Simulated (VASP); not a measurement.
Wanted: the native input for a VASP 6.6.1 run.

```
Task                   : single point
Functional             : r2SCAN
Potentials or basis    : VASP PAW PBE potentials, release 64 (Ti_sv)
Cutoff                 : 520 eV
k mesh                 : 20 × 20 × 20
Occupations            : gaussian, width 0.15 eV
Spin                   : no spin polarisation
Dipole correction      : no
Further INCAR settings : ALGO = Normal; EDIFF = 1e-07; NBANDS = 12
```

The system is Ti.

```xyz
1
Lattice="-1.6820 1.6820 1.6000 1.6820 -1.6820 1.6000 1.6820 1.6820 -1.6000" Properties=species:S:1:pos:R:3 pbc="T T T"
Ti    0.0000    0.0000    0.0000
```

This cell differs from its parent crystal: strain +0.025 along x and y, -0.025 along z.

One way to write it, as run:

POSCAR

```
Ti
1.0
   -1.6820250000      1.6820250000      1.5999750000
    1.6820250000     -1.6820250000      1.5999750000
    1.6820250000      1.6820250000     -1.5999750000
Ti
1
Direct
    0.0000000000      0.0000000000      0.0000000000
```

INCAR.step1

```
ALGO = Normal ; EDIFF = 1E-4
ENCUT = 520 ; GGA = PE
ISMEAR = 0 ; LASPH = T
LCHARG = F ; LREAL = F
LWAVE = T ; NBANDS = 12
NELM = 100 ; PREC = Accurate
SIGMA = 0.15
```

INCAR.step2

```
ALGO = Normal ; EDIFF = 1E-7
ENCUT = 520 ; ISIF = 2
ISMEAR = 0 ; ISTART = 1
LASPH = T ; LCHARG = F
LMIXTAU = T ; LREAL = F
LWAVE = F ; METAGGA = R2SCAN
NBANDS = 12 ; NELM = 100
PREC = Accurate ; SIGMA = 0.15
```

KPOINTS

```
k-points
0
Gamma
  20 20 20
```

Potentials or basis: VASP PAW PBE potentials, release 64 (Ti_sv).

Run with:

```console
$ cat potpaw_PBE.64/Ti_sv/POTCAR > POTCAR
$ cp INCAR.step1 INCAR
$ mpirun -np 1 vasp_std > vasp.out
$ cp INCAR.step2 INCAR
$ mpirun -np 1 vasp_std > vasp.out
```

It gave:

- Pressure: -4.7 GPa
- Band gap on the k mesh: zero (bands 6 and 7 overlap by 1.75 eV)

Caveat: the cell differs from its parent crystal (strain +0.025 along x and y, -0.025 along z); the cell stands under tension; the PAW data sets were made with another functional, which shifts forces and pressure a little.

It took 21 min on 1 thread of AMD EPYC 7R43 64-Core Processor (Zen 3), on a shared host, peak memory 0.21 GiB.
